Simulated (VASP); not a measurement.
# PdPtCl4 (Cmmm) in VASP: single point with PBE

Aim: the single point of PdPtCl4 with PBE.

Everything below comes from runs of VASP 6.6.1. Logs are shortened: lines on timing, memory, paths and dates and some standing lists are left out, and cuts for length are marked.

## (1) The cell of the first run

The structure is orthorhombic, space group Cmmm (No. 65). Conventional cell: a = 6.728 Å, b = 7.433 Å, c = 6.136 Å, α = 90.00°, β = 90.00°, γ = 90.00°. Pd (site symmetry mmm) has 2 Cl at 2.25 Å within 3.0 Å. Within 2.9 Å of Pt (site symmetry mmm) lie 2 Cl at 2.21 Å. Within 3.0 Å of Cl (site symmetry m2m) lie 1 Pd at 2.25 Å and 1 Cl at 2.94 Å. Cl (site symmetry m2m) has 1 Pt at 2.21 Å and 3 Cl at 3.01 to 3.16 Å within 3.2 Å.

The cell was generated, and may not be a known phase.

## (2) Single point, PBE

Contents of INCAR:

```
PREC = Accurate
ENCUT = 520
EDIFF = 1E-7
ISMEAR = 0
SIGMA = 0.1
LREAL = False
LASPH = True
NELM = 60
ALGO = Normal
ISIF = 2
LWAVE = False
LCHARG = True
GGA = PE
LELF = True
LVHAR = True
NBANDS = 33
```

Contents of KPOINTS:

```
Automatic mesh
0
Gamma
  4 4 4
```

Contents of POSCAR:

```
PdPtCl4
1.0
    3.3639060653     -3.7165880868      0.0000000000
    3.3639060653      3.7165880868      0.0000000000
    0.0000000000      0.0000000000      6.1356385649
Pd Pt Cl
1 1 4
Direct
    0.0000000000      0.0000000000      0.0000000000
    0.5000000000      0.5000000000      0.5000000000
    0.6974263090      0.3025736910      0.0000000000
    0.2025527062      0.7974472938      0.5000000000
    0.7974472938      0.2025527062      0.5000000000
    0.3025736910      0.6974263090      0.0000000000
```

Potentials or basis: VASP PAW PBE potentials, release 64 (Pd, Pt, Cl).

Run with:

```
$ cat potpaw_PBE.64/Pd/POTCAR potpaw_PBE.64/Pt/POTCAR potpaw_PBE.64/Cl/POTCAR > POTCAR
$ mpirun -np 1 vasp_std > vasp.out
```

OUTCAR:

```text
PREC = Accurate
   ENCUT = 520
   EDIFF = 1E-7
   ISMEAR = 0
   LREAL = False
   LASPH = True
   NELM = 60
   ISIF = 2
   GGA = PE

 ion  position               nearest neighbor table
   1  0.000  0.000  0.000-   3 2.25   6 2.25
   2  0.500  0.500  0.500-   4 2.21   5 2.21
   3  0.697  0.303  0.000-   1 2.25
   4  0.203  0.797  0.500-   2 2.21
   5  0.797  0.203  0.500-   2 2.21
   6  0.303  0.697  0.000-   1 2.25

  LATTYP: Found a base centered orthorhombic cell.
 ALAT       =     6.7278121306
 B/A-ratio  =     1.1048430053
 C/A-ratio  =     0.9119812572

  Lattice vectors:

 A1 = (   3.3639060653,  -3.7165880868,   0.0000000000)
 A2 = (   3.3639060653,   3.7165880868,   0.0000000000)
 A3 = (   0.0000000000,   0.0000000000,   6.1356385649)

Analysis of symmetry for initial positions (statically):
=====================================================================
 Subroutine PRICEL returns:
 Original cell was already a primitive cell.

 Routine SETGRP: Setting up the symmetry group for a
 base centered orthorhombic supercell.

 Subroutine GETGRP returns: Found  8 space group operations
 (whereof  8 operations were pure point group operations)
 out of a pool of  8 trial point group operations.

The static configuration has the point symmetry D_2h.

Analysis of symmetry for dynamics (positions and initial velocities):
=====================================================================
 Subroutine PRICEL returns:
 Original cell was already a primitive cell.

 Routine SETGRP: Setting up the symmetry group for a
 base centered orthorhombic supercell.

 Subroutine GETGRP returns: Found  8 space group operations
 (whereof  8 operations were pure point group operations)
 out of a pool of  8 trial point group operations.

The dynamic configuration has the point symmetry D_2h.

 Subroutine INISYM returns: Found  8 space group operations
 (whereof  8 operations are pure point group operations),
 and found     1 'primitive' translations

----------------------------------------------------------------------------------------

                                     Primitive cell

  volume of cell :     153.4186

  direct lattice vectors                    reciprocal lattice vectors
     3.363906065 -3.716588087  0.000000000     0.148636731 -0.134531992  0.000000000
     3.363906065  3.716588087  0.000000000     0.148636731  0.134531992  0.000000000
     0.000000000  0.000000000  6.135638565     0.000000000  0.000000000  0.162982221

  length of vectors
     5.012872532  5.012872532  6.135638565     0.200478764  0.200478764  0.162982221

  position of ions in fractional coordinates (direct lattice)
     0.000000000  0.000000000  0.000000000
     0.500000000  0.500000000  0.500000000
     0.697426309  0.302573691  0.000000000
     0.202552706  0.797447294  0.500000000
     0.797447294  0.202552706  0.500000000
     0.302573691  0.697426309  0.000000000

  ion indices of the primitive-cell ions
   primitive index   ion index
                 1           1
                 2           2
                 3           3
                 4           4
                 5           5
                 6           6

----------------------------------------------------------------------------------------

 KPOINTS: Automatic mesh

Automatic generation of k-mesh.
 Grid dimensions read from file:
 generate k-points for:    4    4    4

 Generating k-lattice:

  Cartesian coordinates                     Fractional coordinates (reciprocal lattice)
     0.037159183 -0.033632998  0.000000000     0.250000000  0.000000000  0.000000000
     0.037159183  0.033632998  0.000000000     0.000000000  0.250000000  0.000000000
     0.000000000  0.000000000  0.040745555     0.000000000  0.000000000  0.250000000

  Length of vectors
     0.050119691  0.050119691  0.040745555

  Shift w.r.t. Gamma in fractional coordinates (k-lattice)
     0.000000000  0.000000000  0.000000000

 Subroutine IBZKPT returns following result:
 ===========================================

 Found     21 irreducible k-points:

 Following reciprocal coordinates:
            Coordinates               Weight
  0.000000  0.000000  0.000000      1.000000
  0.250000 -0.000000  0.000000      4.000000
  0.500000 -0.000000  0.000000      2.000000
  0.250000  0.250000  0.000000      2.000000
  0.500000  0.250000  0.000000      4.000000
 -0.250000  0.250000  0.000000      2.000000
[... 13 lines left out ...]
 -0.250000  0.250000  0.500000      2.000000
  0.500000  0.500000  0.500000      1.000000
   k-points           NKPTS =     21   k-points in BZ     NKDIM =     21   number of bands    NBANDS=     33
   number of dos      NEDOS =    301   number of ions     NIONS =      6
   total plane-waves  NPLWV =  76800
   dimension x,y,z NGX =    40 NGY =   40 NGZ =   48
   dimension x,y,z NGXF=    80 NGYF=   80 NGZF=   96
   ions per type =               1   1   4
   NGX,Y,Z   is equivalent  to a cutoff of  13.27, 13.27, 13.01 a.u.
   NGXF,Y,Z  is equivalent  to a cutoff of  26.53, 26.53, 26.01 a.u.
 SYSTEM =  unknown system
   PREC   = accura    normal or accurate (medium, high low for compatibility)
   ISTART =      0    job   : 0-new  1-cont  2-samecut
   ICHARG =      2    charge: 1-file 2-atom 10-const
   ISPIN  =      1    spin polarized calculation?
   LNONCOLLINEAR =      F non collinear calculations
   LSORBIT =      F    spin-orbit coupling
   LASPH  =      T    aspherical Exc in radial PAW
   ENCUT  =  520.0 eV  38.22 Ry    6.18 a.u.   9.32  9.32 11.41*2*pi/ulx,y,z
   NELM   =     60;   NELMIN=  2; NELMDL= -5     # of ELM steps
   EDIFF  = 0.1E-06   stopping-criterion for ELM
   LREAL  =      F    real-space projection
   EDIFFG = 0.1E-05   stopping-criterion for IOM
   NSW    =      0    number of steps for IOM
   IBRION =     -1    ionic relax: 0-MD 1-quasi-New 2-CG
   NFREE  =      0    steps in history (QN), initial steepest desc. (CG)
   ISIF   =      2    stress and relaxation
   ISYM   =      2    0-nonsym 1-usesym 2-fastsym
   POTIM  = 0.5000    time-step for ionic-motion
   TEBEG  =    0.0;   TEEND  =   0.0 temperature during run
   PSTRESS=    0.0 pullay stress
   NELECT =      48.0000    total number of electrons
   NUPDOWN=      -1.0000    fix difference up-down
   EMIN   =  10.00;   EMAX   =-10.00  energy-range for DOS
   EFERMI =   0.00;   METHOD = LEGACY
   ISMEAR =     0;   SIGMA  =   0.10  broadening in eV -4-tet -1-fermi 0-gaus
   EFERMI_NEDOS =   21; number of points for ismear=-14 and -15
   IALGO  =     38    algorithm
   IMIX   =      4    mixing-type and parameters
     AMIX     =   0.40;   BMIX     =  1.00
     AMIX_MAG =   1.60;   BMIX_MAG =  1.00
  volume/ion in A,a.u.               =      25.57       172.55
  Fermi-wavevector in a.u.,A,eV,Ry     =   1.111380  2.100204 16.805445  1.235165
  Thomas-Fermi vector in A             =   2.247942
   LORBIT       =      0    0 simple, 1 ext, 2 COOP (PROOUT), +10 PAW based schemes
   GGA     = PE    functional components
   LHFCALC =     F    Hartree Fock is set to
   AEXX    =    0.0000 exact exchange contribution
   IVDW    =     0    specifies the selected vdW correction
   LEPSILON=     F    determine dielectric tensor
   LRPA    =     F    only Hartree local field effects (RPA)
 non-spin polarized calculation
 Gauss-broadening in eV      SIGMA  =   0.10
  energy-cutoff  :      520.00
  volume of cell :      153.42
 maximum number of plane-waves:      4158
 NGX is ok and might be reduce to    40

 number of electron      48.0000004 magnetization

 Free energy of the ion-electron system (eV)
  ---------------------------------------------------
  ext. energy  EPLUGINS =         0.00000000
  ---------------------------------------------------
  free energy    TOTEN  =       -17.02511175 eV

  energy without entropy =      -16.95085521  energy(sigma->0) =      -16.98798348

 E-fermi :   1.6188     XC(G=0):  -8.8709

 val. band max:        1.6160412550   @ k =   0.5000   0.5000   0.2500
 cond. band min:       1.6219082755   @ k =   0.5000   0.5000   0.0000
 fundamental gap:      0.0058670205
 Fermi energy:         1.6188157046

 k-point     1 :       0.0000    0.0000    0.0000
  band No.  band energies     occupation
      1     -13.7488      2.00000
      2     -12.9338      2.00000
      3     -12.7422      2.00000
      4     -12.0254      2.00000
      5      -4.3510      2.00000
      6      -3.5370      2.00000
[... 25 lines left out ...]
     32       9.4605      0.00000
     33       9.7237      0.00000

 k-point     2 :       0.2500   -0.0000    0.0000
  band No.  band energies     occupation
      1     -13.6182      2.00000
      2     -12.9035      2.00000
      3     -12.8174      2.00000
      4     -12.1700      2.00000
      5      -4.0042      2.00000
      6      -3.1876      2.00000
[... 25 lines left out ...]
     32       9.1740      0.00000
     33      10.0115      0.00000

 k-point     3 :       0.5000   -0.0000    0.0000
  band No.  band energies     occupation
      1     -13.3397      2.00000
      2     -13.2116      2.00000
      3     -12.5786      2.00000
      4     -12.4363      2.00000
      5      -3.3944      2.00000
      6      -2.6919      2.00000
[... 25 lines left out ...]
     32       9.1131      0.00000
     33      11.0568      0.00000

 k-point     4 :       0.2500    0.2500    0.0000
  band No.  band energies     occupation
      1     -13.6051      2.00000
      2     -12.8925      2.00000
      3     -12.8114      2.00000
      4     -12.1571      2.00000
      5      -4.4524      2.00000
      6      -3.5895      2.00000
[... 565 lines left out ...]
     32       9.7733      0.00000
     33      11.2003      0.00000

 k-point    20 :      -0.2500    0.2500    0.5000
  band No.  band energies     occupation
      1     -13.3200      2.00000
      2     -13.0140      2.00000
      3     -12.7908      2.00000
      4     -12.4833      2.00000
      5      -3.3920      2.00000
      6      -2.4587      2.00000
[... 25 lines left out ...]
     32       9.2750      0.00000
     33      11.1432      0.00000

 k-point    21 :       0.5000    0.5000    0.5000
  band No.  band energies     occupation
      1     -13.3621      2.00000
      2     -12.9139      2.00000
      3     -12.7960      2.00000
      4     -12.4366      2.00000
      5      -4.5229      2.00000
      6      -3.6659      2.00000
[... 25 lines left out ...]
     32       9.2672      0.00000
     33      10.6554      0.00000

------------------------ aborting loop because EDIFF is reached ----------------------------------------

  FORCE on cell =-STRESS in cart. coord.  units (eV):
  Direction    XX          YY          ZZ          XY          YZ          ZX
  --------------------------------------------------------------------------------------
  -------------------------------------------------------------------------------------
  Total       -0.0055971     -0.1901574     -0.1062303      0.0000000      0.0000000      0.0000000
  in kB       -0.0584512     -1.9858469     -1.1093818      0.0000000      0.0000000      0.0000000
  external PRESSURE =      -1.0512266 kB  Pullay stress =       0.0000000 kB

 VOLUME and BASIS-vectors are now :
 -----------------------------------------------------------------------------
  energy-cutoff  :      520.00
  volume of cell :      153.42
      direct lattice vectors                 reciprocal lattice vectors
     3.363906065 -3.716588087  0.000000000     0.148636731 -0.134531992  0.000000000
     3.363906065  3.716588087  0.000000000     0.148636731  0.134531992  0.000000000
     0.000000000  0.000000000  6.135638565     0.000000000  0.000000000  0.162982221

 POSITION                                       TOTAL-FORCE (eV/Angst)
 -----------------------------------------------------------------------------------
      0.00000      0.00000      0.00000        -0.000000      0.000000      0.000000
      3.36391      0.00000      3.06782         0.000000     -0.000000      0.000000
      3.36391     -1.46750      0.00000         0.000000     -0.020175      0.000000
      3.36391      2.21098      3.06782         0.000000     -0.028496      0.000000
      3.36391     -2.21098      3.06782         0.000000      0.028496      0.000000
      3.36391      1.46750      0.00000         0.000000      0.020175     -0.000000
 -----------------------------------------------------------------------------------
    total drift:                                0.000000      0.000000     -0.000000

  FREE ENERGIE OF THE ION-ELECTRON SYSTEM (eV)
  ---------------------------------------------------
  free  energy   TOTEN  =       -17.0251117458 eV

  energy  without entropy=      -16.9508552147  energy(sigma->0) =      -16.98798348
```

Wall time 3.2 min (1 thread of Oxide Virtual Turin-like, shared host); peak memory 0.28 GiB.

Results:

* Free energy: -17.0251 eV
* Pressure: -0.1 GPa
* Largest force: 0.028 eV/Å
* Band gap on the k mesh: zero (bands 24 and 25 overlap by 0.35 eV)

Forces on the atoms (eV/Å):
```
Pd   0.000  0.000  0.000
Pt   0.000  0.000  0.000
Cl   0.000 -0.020  0.000
Cl   0.000 -0.028  0.000
Cl   0.000  0.028  0.000
Cl   0.000  0.020  0.000
```

Stress tensor (GPa, compression positive):
```
-0.01  0.00  0.00
 0.00 -0.20  0.00
 0.00  0.00 -0.11
```

Levels at points of the mesh, in eV from the Fermi level:
```
           k point  band 22  band 23  band 24  band 25  band 26  band 27
(0.00, 0.00, 0.00)    -0.18    -0.13    -0.05     0.02     0.03     3.56
(0.50, 0.00, 0.00)    -0.55    -0.39    -0.29     0.32     0.52     5.83
(0.50, 0.50, 0.00)    -0.20    -0.09    -0.03     0.00     0.03     4.95
(0.00, 0.00, 0.50)    -0.14    -0.02    -0.02     0.02     0.03     4.03
(0.50, 0.00, 0.50)    -0.65    -0.05     0.05     0.68     0.91     5.82
(0.50, 0.50, 0.50)    -0.21    -0.19    -0.03    -0.02    -0.01     5.00
```

Caveat: spin-orbit coupling is left out, which moves the levels of the heavy elements.
